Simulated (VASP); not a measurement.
A run of VASP 6.6.1 is set up as follows.

The input INCAR:

```
SYSTEM = SiC
  PREC = Accurate
  ENCUT = 520
  EDIFF = 1E-6
  ISMEAR = 0
  SIGMA = 0.03
  LREAL = .False.
  LASPH = .True.
  NELM = 120
  ALGO = Normal
  ISIF = 2
  LWAVE = .False.
  LCHARG = .False.
  LDIPOL = .True.
  IDIPOL = 3
  DIPOL = 0.5 0.5 0.294
  GGA = PE
  IVDW = 12
  NBANDS = 11
  GGA_COMPAT = .False.
  NELMDL = -8
```

Contents of KPOINTS:

```
Automatic mesh
0
Gamma
  12 12 1
  0 0 0
```

Contents of POSCAR:

```
SiC
1.0
    3.0912747762      0.0000000000      0.0000000000
   -1.5456373881      2.6771224863      0.0000000000
    0.0000000000      0.0000000000     23.8000000000
Si C
1 1
Direct
    0.3333333333      0.6666666667      0.2941176471
    0.6666666667      0.3333333333      0.2941176471
```

Potentials or basis: VASP PAW PBE potentials, release 64 (Si, C).

Run with:

```sh
$ cat potpaw_PBE.64/Si/POTCAR potpaw_PBE.64/C/POTCAR > POTCAR
$ mpirun -np 1 vasp_std > vasp.out
```

(1) Predict the dispersion energy per atom.

(2) Predict the band gap on the k mesh.

Results:

(1) -0.122 eV.

(2) 2.55 eV (least direct gap 2.57 eV).

Time and hardware: the PBE+D3(BJ) single point behind this (2 atoms in its input) needed 60 s on one MPI rank of Intel Xeon Platinum 8259CL (Skylake/Cascade Lake). The host was shared with other jobs, which can slow a run.
